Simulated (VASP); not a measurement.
Here is a VASP 6.6.1 calculation.

File INCAR:

```
PREC = Accurate
ENCUT = 500
EDIFF = 1E-6
ISMEAR = 0
SIGMA = 0.02
LREAL = F
LASPH = T
NELM = 120
ALGO = Normal
ISIF = 2
LWAVE = F
LCHARG = F
GGA = PE
NBANDS = 28
GGA_COMPAT = F
```

Contents of KPOINTS:

```
Automatic mesh
0
Gamma
  8 8 6
```

The input POSCAR:

```
PbS
1.0
    4.3230322712      0.0000000000      0.0000000000
    0.0000000000      4.3230322712      0.0000000000
    0.0000000000      0.0000000000      5.9825378765
Pb S
2 2
Direct
    0.0000000000      0.0000000000      0.0000000000
    0.5000000000      0.5000000000      0.5000000000
    0.5000000000      0.5000000000      0.0000000000
    0.0000000000      0.0000000000      0.5000000000
```

Potentials or basis: VASP PAW PBE potentials, release 64 (Pb_d, S).

Run with:

```console
$ cat potpaw_PBE.64/Pb_d/POTCAR potpaw_PBE.64/S/POTCAR > POTCAR
$ mpirun -np 1 vasp_std > vasp.out
```

Question: Estimate the pressure.

Answer: -1.5 GPa.

Question: What does it give for the band gap on the k mesh?

Answer: 0.58 eV.

Stress tensor (GPa, compression positive):
```
-2.21  0.00  0.00
 0.00 -2.21  0.00
 0.00  0.00 -0.07
```

Caveat: spin-orbit coupling is left out, which moves the levels of the heavy elements. A k mesh can miss the band edges.

The PBE single point behind this (4 atoms in its input) took 1.8 min (wall time) on one MPI rank of Intel Xeon 8259CL. The host was shared with other jobs.
